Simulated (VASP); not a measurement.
# SnO2 in VASP: a series of runs

SnO2 is run at these levels: PBE; tasks: single point.

All numbers are computed with VASP 6.6.1; they aren't measurements. Logs are shortened: lines on timing, memory, paths and dates and some standing lists are left out, and cuts for length are marked.

## 1. The cell of the first run

Symmetry: Pnnm, No. 58, orthorhombic system. Conventional cell: a = 4.780 Å, b = 4.780 Å, c = 3.039 Å, α = 90.00°, β = 90.00°, γ = 90.00°. Within 2.7 Å of Sn (site symmetry 2/m) lie 6 O at 2.02 to 2.05 Å. Within 2.7 Å of O (site symmetry m) lie 3 Sn at 2.02 to 2.05 Å and 1 O at 2.67 Å.

## 2. Single point, PBE (11.57 Å³/atom)

Input file INCAR:

```
SYSTEM = SnO2
PREC = Accurate
ENCUT = 520
EDIFF = 1E-7
ISMEAR = 0
SIGMA = 0.05
LREAL = .False.
LASPH = .True.
NELM = 60
ALGO = Normal
ISIF = 2
LWAVE = .False.
LCHARG = .False.
GGA = PE
NBANDS = 35
```

Input file KPOINTS:

```
regular mesh
0
Gamma
  6 6 10
  0 0 0
```

Input file POSCAR:

```
SnO2
1.0
    4.7798320928      0.0000000000      0.0000000000
    0.0000000000      4.7798456210      0.0000000000
    0.0000000000      0.0000000000      3.0390172446
Sn O
2 4
Direct
    0.5000000000      0.5000000000      0.5000000000
    0.0000000000      0.0000000000      0.0000000000
    0.2854934609      0.3205376926      0.0000000000
    0.7854934609      0.1794623074      0.5000000000
    0.2145065391      0.8205376926      0.5000000000
    0.7145065391      0.6794623074      0.0000000000
```

Potentials or basis: VASP PAW PBE potentials, release 64 (Sn_d, O).

On the command line:

```
$ cat potpaw_PBE.64/Sn_d/POTCAR potpaw_PBE.64/O/POTCAR > POTCAR
$ mpirun -np 1 vasp_std > vasp.out
```

OUTCAR:

```text
SYSTEM = SnO2
   PREC = Accurate
   ENCUT = 520
   EDIFF = 1E-7
   ISMEAR = 0
   LREAL = .False.
   LASPH = .True.
   NELM = 60
   ISIF = 2
   GGA = PE

 ion  position               nearest neighbor table
   1  0.500  0.500  0.500-   3 2.02   6 2.02   3 2.02   6 2.02   5 2.05   4 2.05   2 3.71   2 3.71
                             2 3.71   2 3.71   2 3.71   2 3.71   2 3.71   2 3.71
   2  0.000  0.000  0.000-   4 2.02   5 2.02   4 2.02   5 2.02   3 2.05   6 2.05   1 3.71   1 3.71
                             1 3.71   1 3.71   1 3.71   1 3.71   1 3.71   1 3.71
   3  0.285  0.321  0.000-   1 2.02   1 2.02   2 2.05
   4  0.785  0.179  0.500-   2 2.02   2 2.02   1 2.05
   5  0.215  0.821  0.500-   2 2.02   2 2.02   1 2.05
   6  0.715  0.679  0.000-   1 2.02   1 2.02   2 2.05

  LATTYP: Found a simple tetragonal cell.
 ALAT       =     4.7798320928
 C/A-ratio  =     0.6358000000

  Lattice vectors:

 A1 = (   4.7798320928,   0.0000000000,   0.0000000000)
 A2 = (   0.0000000000,   4.7798456210,   0.0000000000)
 A3 = (   0.0000000000,   0.0000000000,   3.0390172446)

Analysis of symmetry for initial positions (statically):
=====================================================================
 Subroutine PRICEL returns:
 Original cell was already a primitive cell.

 Routine SETGRP: Setting up the symmetry group for a
 simple tetragonal supercell.

 Subroutine GETGRP returns: Found  8 space group operations
 (whereof  4 operations were pure point group operations)
 out of a pool of 16 trial point group operations.

The static configuration has the point symmetry C_2h.
 The point group associated with its full space group is D_2h.

Analysis of symmetry for dynamics (positions and initial velocities):
=====================================================================
 Subroutine PRICEL returns:
 Original cell was already a primitive cell.

 Routine SETGRP: Setting up the symmetry group for a
 simple tetragonal supercell.

 Subroutine GETGRP returns: Found  8 space group operations
 (whereof  4 operations were pure point group operations)
 out of a pool of 16 trial point group operations.

The dynamic configuration has the point symmetry C_2h.
 The point group associated with its full space group is D_2h.

 Subroutine INISYM returns: Found  8 space group operations
 (whereof  4 operations are pure point group operations),
 and found     1 'primitive' translations

----------------------------------------------------------------------------------------

                                     Primitive cell

  volume of cell :      69.4320

  direct lattice vectors                    reciprocal lattice vectors
     4.779832093  0.000000000  0.000000000     0.209212370  0.000000000  0.000000000
     0.000000000  4.779845621  0.000000000     0.000000000  0.209211778  0.000000000
     0.000000000  0.000000000  3.039017245     0.000000000  0.000000000  0.329053743

  length of vectors
     4.779832093  4.779845621  3.039017245     0.209212370  0.209211778  0.329053743

  position of ions in fractional coordinates (direct lattice)
     0.500000000  0.500000000  0.500000000
     0.000000000  0.000000000  0.000000000
     0.285493461  0.320537693  0.000000000
     0.785493461  0.179462307  0.500000000
     0.214506539  0.820537693  0.500000000
     0.714506539  0.679462307  0.000000000

  ion indices of the primitive-cell ions
   primitive index   ion index
                 1           1
                 2           2
                 3           3
                 4           4
                 5           5
                 6           6

----------------------------------------------------------------------------------------

 KPOINTS: regular mesh

Automatic generation of k-mesh.
 Grid dimensions read from file:
 generate k-points for:    6    6   10

 Generating k-lattice:

  Cartesian coordinates                     Fractional coordinates (reciprocal lattice)
     0.034868728  0.000000000  0.000000000     0.166666667  0.000000000  0.000000000
     0.000000000  0.034868630  0.000000000     0.000000000  0.166666667  0.000000000
     0.000000000  0.000000000  0.032905374     0.000000000  0.000000000  0.100000000

  Length of vectors
     0.034868728  0.034868630  0.032905374

  Shift w.r.t. Gamma in fractional coordinates (k-lattice)
     0.000000000  0.000000000  0.000000000

 Subroutine IBZKPT returns following result:
 ===========================================

 Found     96 irreducible k-points:

 Following reciprocal coordinates:
            Coordinates               Weight
  0.000000  0.000000  0.000000      1.000000
  0.166667  0.000000  0.000000      2.000000
  0.000000  0.166667  0.000000      2.000000
  0.333333  0.000000  0.000000      2.000000
  0.000000  0.333333  0.000000      2.000000
  0.500000  0.000000  0.000000      1.000000
[... 16 lines left out ...]
  0.000000  0.500000  0.100000      2.000000
  0.166667  0.166667  0.100000      8.000000
 [... further k-points ...]
   k-points           NKPTS =     96   k-points in BZ     NKDIM =     96   number of bands    NBANDS=     35
   number of dos      NEDOS =    301   number of ions     NIONS =      6
   total plane-waves  NPLWV =  31104
   dimension x,y,z NGX =    36 NGY =   36 NGZ =   24
   dimension x,y,z NGXF=    72 NGYF=   72 NGZF=   48
   ions per type =               2   4
   NGX,Y,Z   is equivalent  to a cutoff of  12.52, 12.52, 13.13 a.u.
   NGXF,Y,Z  is equivalent  to a cutoff of  25.04, 25.04, 26.26 a.u.
 SYSTEM =  SnO2
   PREC   = accura    normal or accurate (medium, high low for compatibility)
   ISTART =      0    job   : 0-new  1-cont  2-samecut
   ICHARG =      2    charge: 1-file 2-atom 10-const
   ISPIN  =      1    spin polarized calculation?
   LNONCOLLINEAR =      F non collinear calculations
   LSORBIT =      F    spin-orbit coupling
   LASPH  =      T    aspherical Exc in radial PAW
   ENCUT  =  520.0 eV  38.22 Ry    6.18 a.u.   8.89  8.89  5.65*2*pi/ulx,y,z
   NELM   =     60;   NELMIN=  2; NELMDL= -5     # of ELM steps
   EDIFF  = 0.1E-06   stopping-criterion for ELM
   LREAL  =      F    real-space projection
   EDIFFG = 0.1E-05   stopping-criterion for IOM
   NSW    =      0    number of steps for IOM
   IBRION =     -1    ionic relax: 0-MD 1-quasi-New 2-CG
   NFREE  =      0    steps in history (QN), initial steepest desc. (CG)
   ISIF   =      2    stress and relaxation
   ISYM   =      2    0-nonsym 1-usesym 2-fastsym
   POTIM  = 0.5000    time-step for ionic-motion
   TEBEG  =    0.0;   TEEND  =   0.0 temperature during run
   PSTRESS=    0.0 pullay stress
   NELECT =      52.0000    total number of electrons
   NUPDOWN=      -1.0000    fix difference up-down
   EMIN   =  10.00;   EMAX   =-10.00  energy-range for DOS
   EFERMI =   0.00;   METHOD = LEGACY
   ISMEAR =     0;   SIGMA  =   0.05  broadening in eV -4-tet -1-fermi 0-gaus
   EFERMI_NEDOS =   21; number of points for ismear=-14 and -15
   IALGO  =     38    algorithm
   IMIX   =      4    mixing-type and parameters
     AMIX     =   0.40;   BMIX     =  1.00
     AMIX_MAG =   1.60;   BMIX_MAG =  1.00
  volume/ion in A,a.u.               =      11.57        78.09
  Fermi-wavevector in a.u.,A,eV,Ry     =   1.486698  2.809452 30.072557  2.210271
  Thomas-Fermi vector in A             =   2.599952
   LORBIT       =      0    0 simple, 1 ext, 2 COOP (PROOUT), +10 PAW based schemes
   GGA     = PE    functional components
   LHFCALC =     F    Hartree Fock is set to
   AEXX    =    0.0000 exact exchange contribution
   IVDW    =     0    specifies the selected vdW correction
   LEPSILON=     F    determine dielectric tensor
   LRPA    =     F    only Hartree local field effects (RPA)
 non-spin polarized calculation
 Gauss-broadening in eV      SIGMA  =   0.05
  energy-cutoff  :      520.00
  volume of cell :       69.43
 maximum number of plane-waves:      1892
   NGX = 17   NGY = 17   NGZ = 11

 number of electron      52.0000015 magnetization

 Free energy of the ion-electron system (eV)
  ---------------------------------------------------
  ext. energy  EPLUGINS =         0.00000000
  ---------------------------------------------------
  free energy    TOTEN  =       -36.79225860 eV

  energy without entropy =      -36.79225860  energy(sigma->0) =      -36.79225860

 E-fermi :   6.6360     XC(G=0): -11.4066

 val. band max:        6.4250268390   @ k =   0.0000   0.0000   0.0000
 cond. band min:       8.1632205808   @ k =   0.0000   0.0000   0.0000
 fundamental gap:      1.7381937418
 Fermi energy:         6.6359682257

 k-point     1 :       0.0000    0.0000    0.0000
  band No.  band energies     occupation
      1     -14.7385      2.00000
      2     -13.9660      2.00000
      3     -13.5476      2.00000
      4     -13.4931      2.00000
      5     -13.4875      2.00000
      6     -13.3678      2.00000
[... 27 lines left out ...]
     34      18.8507      0.00000
     35      19.0347      0.00000

 k-point     2 :       0.1667    0.0000    0.0000
  band No.  band energies     occupation
      1     -14.6947      2.00000
      2     -14.0137      2.00000
      3     -13.5455      2.00000
      4     -13.4908      2.00000
      5     -13.4859      2.00000
      6     -13.4169      2.00000
[... 27 lines left out ...]
     34      18.9133      0.00000
     35      18.9398      0.00000

 k-point     3 :       0.0000    0.1667    0.0000
  band No.  band energies     occupation
      1     -14.6958      2.00000
      2     -14.0159      2.00000
      3     -13.5459      2.00000
      4     -13.4907      2.00000
      5     -13.4859      2.00000
      6     -13.4182      2.00000
[... 27 lines left out ...]
     34      18.6908      0.00000
     35      18.9418      0.00000
[... 723 lines left out ...]
 k-point    23 :       0.0000    0.5000    0.1000
  band No.  band energies     occupation
      1     -14.3385      2.00000
      2     -14.3385      2.00000
      3     -13.6587      2.00000
      4     -13.6587      2.00000
      5     -13.4543      2.00000
      6     -13.4543      2.00000
[... 27 lines left out ...]
     34      18.8391      0.00000
     35      19.6889      0.00000

 k-point    24 :       0.1667    0.1667    0.1000
  band No.  band energies     occupation
      1     -14.6060      2.00000
      2     -14.0084      2.00000
      3     -13.6610      2.00000
      4     -13.6352      2.00000
      5     -13.5113      2.00000
      6     -13.3996      2.00000
[... 27 lines left out ...]
     34      18.6558      0.00000
     35      19.0216      0.00000

 [... further k-points ...]

------------------------ aborting loop because EDIFF is reached ----------------------------------------

  FORCE on cell =-STRESS in cart. coord.  units (eV):
  Direction    XX          YY          ZZ          XY          YZ          ZX
  --------------------------------------------------------------------------------------
  -------------------------------------------------------------------------------------
  Total        5.5998343      6.5253420     13.9895678      0.0000000      0.0000000      0.0000000
  in kB      129.2189129    150.5754557    322.8161137      0.0000000      0.0000000      0.0000000
  external PRESSURE =     200.8701608 kB  Pullay stress =       0.0000000 kB

 VOLUME and BASIS-vectors are now :
 -----------------------------------------------------------------------------
  energy-cutoff  :      520.00
  volume of cell :       69.43
      direct lattice vectors                 reciprocal lattice vectors
     4.779832093  0.000000000  0.000000000     0.209212370  0.000000000  0.000000000
     0.000000000  4.779845621  0.000000000     0.000000000  0.209211778  0.000000000
     0.000000000  0.000000000  3.039017245     0.000000000  0.000000000  0.329053743

 POSITION                                       TOTAL-FORCE (eV/Angst)
 -----------------------------------------------------------------------------------
      2.38992      2.38992      1.51951        -0.000000      0.000000      0.000000
      0.00000      0.00000      0.00000        -0.000000      0.000000      0.000000
      1.36461      1.53212      0.00000        -0.030000     -0.017390     -0.000000
      3.75453      0.85780      1.51951        -0.030000      0.017390     -0.000000
      1.02531      3.92204      1.51951         0.030000     -0.017390      0.000000
      3.41522      3.24772      0.00000         0.030000      0.017390      0.000000
 -----------------------------------------------------------------------------------
    total drift:                                0.000000      0.000000      0.000000

  FREE ENERGIE OF THE ION-ELECTRON SYSTEM (eV)
  ---------------------------------------------------
  free  energy   TOTEN  =       -36.7922585980 eV

  energy  without entropy=      -36.7922585980  energy(sigma->0) =      -36.79225860
```

Run time: 3.2 min. Hardware: 1 thread of Oxide Virtual Turin-like, shared host; peak memory 0.26 GiB.

What came out:

```
Free energy            : -36.7923 eV
Pressure               : 20.1 GPa
Largest force          : 0.035 eV/Å
Band gap on the k mesh : 1.74 eV
```

Forces in eV/Å, atoms in the order of the input:
```
Sn   0.000  0.000  0.000
Sn   0.000  0.000  0.000
O   -0.030 -0.017  0.000
O   -0.030  0.017  0.000
O    0.030 -0.017  0.000
O    0.030  0.017  0.000
```

Levels at points of the mesh, in eV from the valence-band top:
```
           k point  band 23  band 24  band 25  band 26  band 27  band 28  band 29  band 30
(0.00, 0.00, 0.00)    -0.95    -0.88    -0.72     0.00     1.74     6.88     7.00     7.11
(0.50, 0.00, 0.00)    -0.98    -0.98    -0.48    -0.48     4.70     4.70     7.51     7.51
(0.00, 0.50, 0.00)    -0.98    -0.98    -0.74    -0.74     4.90     4.90     8.15     8.15
(0.50, 0.50, 0.00)    -1.07    -1.07    -0.96    -0.96     5.44     5.44     8.09     8.09
(0.00, 0.00, 0.50)    -1.66    -1.66    -1.18    -1.18     6.53     6.53     9.69     9.69
(0.50, 0.00, 0.50)    -1.04    -1.04    -0.85    -0.85     6.82     6.82     8.05     8.05
(0.00, 0.50, 0.50)    -1.23    -1.23    -0.65    -0.65     6.67     6.67     7.83     7.83
(0.50, 0.50, 0.50)    -0.95    -0.95    -0.85    -0.85     4.93     4.93     9.21     9.21
```

Caveat: the stress differs along the axes, from 13 to 32 GPa; spin-orbit coupling is left out, which moves the levels of the heavy elements.

## 3. Single point, PBE (12.07 Å³/atom)

This run uses another cell than the first one, of 12.07 Å³/atom.

Input file INCAR:

```
PREC = Accurate
ENCUT = 520
EDIFF = 1E-7
ISMEAR = 0
SIGMA = 0.05
LREAL = F
LASPH = T
NELM = 100
ALGO = Normal
ISIF = 2
LWAVE = F
LCHARG = F
GGA = PE
NBANDS = 35
```

Input file KPOINTS:

```
regular mesh
0
Gamma
  6 6 10
```

Input file POSCAR:

```
SnO2
1.0
    4.8915763570      0.0000000000      0.0000000000
    0.0000000000      4.8915902014      0.0000000000
    0.0000000000      0.0000000000      3.0278857650
Sn O
2 4
Direct
    0.5000000000      0.5000000000      0.5000000000
    0.0000000000      0.0000000000      0.0000000000
    0.3035800785      0.3036266463      0.0000000000
    0.8035800785      0.1963733537      0.5000000000
    0.1964199215      0.8036266463      0.5000000000
    0.6964199215      0.6963733537      0.0000000000
```

Potentials or basis: VASP PAW PBE potentials, release 64 (Sn_d, O).

On the command line:

```
$ cat potpaw_PBE.64/Sn_d/POTCAR potpaw_PBE.64/O/POTCAR > POTCAR
$ mpirun -np 1 vasp_std > vasp.out
```

Wall time 2.9 min (1 thread of Oxide Virtual Turin-like, shared host); peak memory 0.27 GiB.

The run converged. Its results:

| Property | Result |
| --- | --- |
| Free energy | -36.9385 eV |
| Pressure | 12.0 GPa |
| Largest force | 0.044 eV/Å |
| Band gap on the k mesh | 1.29 eV |

Forces in eV/Å, atoms in the order of the input:
```
Sn   0.000  0.000  0.000
Sn   0.000  0.000  0.000
O   -0.031 -0.031  0.000
O   -0.031  0.031  0.000
O    0.031 -0.031  0.000
O    0.031  0.031  0.000
```

Stress tensor (GPa, compression positive):
```
 4.70  0.00  0.00
 0.00  4.70  0.00
 0.00  0.00 26.51
```

Levels at points of the mesh, in eV from the valence-band top:
```tsv
k point	band 23	band 24	band 25	band 26	band 27	band 28	band 29	band 30
(0.00, 0.00, 0.00)	-1.02	-0.89	-0.89	0.00	1.29	6.78	6.78	6.87
(0.50, 0.00, 0.00)	-0.99	-0.99	-0.70	-0.70	4.33	4.33	7.72	7.72
(0.00, 0.50, 0.00)	-0.99	-0.99	-0.70	-0.70	4.33	4.33	7.72	7.72
(0.50, 0.50, 0.00)	-1.07	-1.07	-1.05	-1.05	4.98	4.98	7.90	7.90
(0.00, 0.00, 0.50)	-1.59	-1.59	-1.23	-1.23	6.05	6.05	9.23	9.23
(0.50, 0.00, 0.50)	-1.13	-1.13	-0.87	-0.87	6.24	6.24	7.41	7.41
(0.00, 0.50, 0.50)	-1.13	-1.13	-0.87	-0.87	6.24	6.24	7.41	7.41
(0.50, 0.50, 0.50)	-0.98	-0.98	-0.92	-0.92	4.49	4.49	8.89	8.89
```

Caveat: the stress differs along the axes, from 5 to 27 GPa; spin-orbit coupling is left out, which moves the levels of the heavy elements.

(Continued in part 2 of 2.)
